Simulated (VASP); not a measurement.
Here is a VASP 6.6.1 calculation.

Contents of INCAR:

```
SYSTEM = MoSe2
ALGO = Normal
EDIFF = 1E-6
ENCUT = 500
GGA = PE
GGA_COMPAT = .FALSE.
ISIF = 2
ISMEAR = 0
IVDW = 12
LASPH = .TRUE.
LCHARG = .TRUE.
LELF = .TRUE.
LREAL = .FALSE.
LVHAR = .TRUE.
LWAVE = .FALSE.
NBANDS = 35
NELM = 120
PREC = Accurate
SIGMA = 0.02
```

KPOINTS

```
k-points
0
G
  15 15 4
  0 0 0
```

The input POSCAR:

```
MoSe2
1.0
    3.2580536191      0.0000000000      0.0000000000
   -1.6290268095      2.8215572010      0.0000000000
    0.0000000000      0.0000000000     12.4916810331
Mo Se
2 4
Direct
    0.3333333333      0.6666666667      0.2500000000
    0.6666666667      0.3333333333      0.7500000000
    0.3333333333      0.6666666667      0.6158374081
    0.6666666667      0.3333333333      0.1158374081
    0.3333333333      0.6666666667      0.8841625919
    0.6666666667      0.3333333333      0.3841625919
```

Potentials or basis: VASP PAW PBE potentials, release 64 (Mo_sv, Se).

Command:

```bash
$ cat potpaw_PBE.64/Mo_sv/POTCAR potpaw_PBE.64/Se/POTCAR > POTCAR
$ mpirun -np 1 vasp_std > vasp.out
```

(1) Estimate the band gap on the k mesh.

(2) Predict the pressure.

(3) Estimate the dispersion energy per atom.

## Answers

(1) 0.65 eV (least direct gap 1.49 eV).

(2) 2.0 GPa.

(3) -0.494 eV.

Cost: the PBE+D3(BJ) single point behind this (6 atoms in its input) took 5.3 min (wall time) on one MPI rank of virtual AMD Turin. The host was shared with other jobs.
